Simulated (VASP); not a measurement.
Input of a VASP 6.6.1 run:

The input INCAR:

```
SYSTEM = H20CO9
PREC = Accurate
ENCUT = 520
EDIFF = 1E-6
ISMEAR = -1
SIGMA = 0.02
LREAL = .False.
LASPH = .True.
NELM = 120
ALGO = Normal
ISIF = 2
LWAVE = .False.
LCHARG = .False.
GGA = PE
IVDW = 12
NBANDS = 60
GGA_COMPAT = .False.
```

The input KPOINTS:

```
regular mesh
0
Gamma
  1 1 1
  0 0 0
```

File POSCAR:

```
H20CO9
1.0
    6.7459970000      0.0000000000      0.0000000000
    0.0000000000      6.7459970000      0.0000000000
    0.0000000000      0.0000000000      6.7459970000
O H C
9 20 1
Direct
    0.3377113865      0.9446787480      0.7886306501
    0.7648239393      0.3783873607      0.4958199655
    0.0079306291      0.4907502924      1.0001486808
    0.5344651058      0.6156539945      0.2220427907
    0.1541803235      0.6571156198      0.3518531064
    0.7504746889      0.7362884982      0.8293807424
    0.7687670184      0.1837682406      0.0294989755
    0.9695824057      0.0039875499      0.5651054989
    0.3954938017      0.2945746937      0.0831900755
    0.3935519094      1.0753784800      0.8352953611
    0.4568338824      0.8641717451      0.7594281468
    0.7768162364      0.4143642519      0.6357548039
    0.7068488172      0.4982658605      0.4387490833
    0.1355766983      0.4266381974      0.9810558765
   -0.0852802039      0.3803144294      0.9908098091
    0.4107028212      0.6643940103      0.2604507532
    0.5866590216      0.6915508560      0.1152387112
    0.0898755217      0.7760157616      0.4085978692
    0.0665283427      0.6116219737      0.2434332538
    0.8022980147      0.8214204661      0.7242962011
    0.8608512574      0.6539137210      0.8589390123
    0.6296326547      0.2273644652      0.0338422920
    0.7571008407      0.0375037226     -0.0000592944
    0.9239849944      0.1291729006      0.5143642963
    1.0793956772      0.0205010468      0.6605398728
    0.3860363413      0.0309665124      0.2198637207
    0.4328937591      0.4268901987      0.1362141133
    0.4401573259      0.2120813276      0.3921140196
    0.1819597607      0.2079751888      0.2805219154
    0.3416099948      0.1824489397      0.2473170385
```

Potentials or basis: VASP PAW PBE potentials, release 64 (O, H, C).

Launch:

```sh
$ cat potpaw_PBE.64/O/POTCAR potpaw_PBE.64/H/POTCAR potpaw_PBE.64/C/POTCAR > POTCAR
$ mpirun -np 1 vasp_gam > vasp.out
```

**Question.** Estimate the largest force.

**Answer.** 3.315 eV/Å.

**Question.** Estimate the dispersion energy per atom.

**Answer.** -0.034 eV.

Stress tensor (GPa, compression positive):
```
 1.06  0.18 -1.48
 0.18  1.20 -1.16
-1.48 -1.16 -0.57
```

Caveat: the k points lie up to 0.93 Å⁻¹ apart, too coarse for converged energies, forces and pressures; the atoms stand as in a frame of molecular dynamics.

Time and hardware: the PBE+D3(BJ) single point behind this (30 atoms in its input) took 58 s (wall time) on one MPI rank of Intel Xeon Platinum 8259CL (Skylake/Cascade Lake). The host was shared with other jobs, which can slow a run.
